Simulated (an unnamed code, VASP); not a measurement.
## Two plane-wave programs on LiH5

```
CELL_PARAMETERS angstrom
4.16801 0.00000 0.00000
0.00000 2.89455 1.19767
0.00000 -2.89455 1.19767
ATOMIC_POSITIONS crystal
Li 0.50000 0.37220 0.37220
H 0.22449 0.09027 0.65401
H 0.77551 0.65401 0.09027
H 0.22449 0.65401 0.09027
H 0.77551 0.09027 0.65401
H 0.00000 0.87212 0.87212
```

Alike in both runs: functional PBE; k mesh 4 × 6 × 6; occupations gaussian, width 0.1 eV; no spin polarisation.

The unnamed code relaxed the structure, and its values are those at the end. VASP's run is a single point on that final structure, the one shown.

```csv
,VASP,unnamed code
version,VASP 6.6.1,unnamed code
potentials or method,"VASP PAW PBE potentials, release 64 (Li_sv, H)","scalar-relativistic, plane waves, PAW"
plane-wave cutoff (eV),750,420
valence electrons in the cell,8,8
```

|  | VASP | unnamed code | unnamed code less VASP |
| --- | --- | --- | --- |
| gap on the k mesh at the Fermi level (eV) | none | none | - |
| pressure (GPa) | -0.1 | 0.0 | +0.12 |
| rms of the force components (eV/Å) | 0.005 | 0.005 | +0.0001 |

A gap of «none» marks a metal or a gap that the smearing closes.

The k mesh is coarse, so the values compare programs but aren't converged.

How long it took:

|  | unnamed code | VASP |
| --- | --- | --- |
| wall time | 53 s | not given |
| run on | 1 thread | 1 core |
| processor | Arm Neoverse V2 | AMD EPYC 9R45 (Zen 5) |
| launch command | `dft run input.yaml --threads 1 --pin off --max-ram 2048MiB --backend cpu --events-out ev --progress --plain --runs-dir out` | `mpirun -np 1 vasp_std > vasp.out` |

Each run was timed once on a host shared with other jobs, which can slow it. The unnamed code's time covers its whole relaxation, of 25 steps. The unnamed code was a development build.
